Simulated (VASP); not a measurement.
A run of VASP 6.6.1 is set up as follows.

INCAR

```
PREC = Accurate
ENCUT = 500
EDIFF = 1E-6
ISMEAR = 0
SIGMA = 0.02
LREAL = False
LASPH = True
NELM = 120
ALGO = Normal
ISIF = 2
LWAVE = False
LCHARG = False
GGA = PE
NBANDS = 14
GGA_COMPAT = False
```

The input KPOINTS:

```
Automatic mesh
0
Gamma
  10 10 10
```

Contents of POSCAR:

```
NaCl
1.0
    0.0000000000      2.6784731033      2.6784731033
    2.6784731033      0.0000000000      2.6784731033
    2.6784731033      2.6784731033      0.0000000000
Na Cl
1 1
Direct
    0.0000000000      0.0000000000      0.0000000000
    0.5000000000      0.5000000000      0.5000000000
```

Potentials or basis: VASP PAW PBE potentials, release 64 (Na_pv, Cl).

Launch:

```bash
$ cat potpaw_PBE.64/Na_pv/POTCAR potpaw_PBE.64/Cl/POTCAR > POTCAR
$ mpirun -np 1 vasp_std > vasp.out
```

Question: What does it give for the pressure?

Answer: 6.6 GPa.

Question: Predict the band gap on the k mesh.

Answer: 5.77 eV.

Caveat: the cell stands under pressure. A k mesh can miss the band edges.

Cost: the PBE single point behind this (2 atoms in its input) took 16 s on one MPI rank of Intel Xeon 8481C. The host was shared with other jobs.
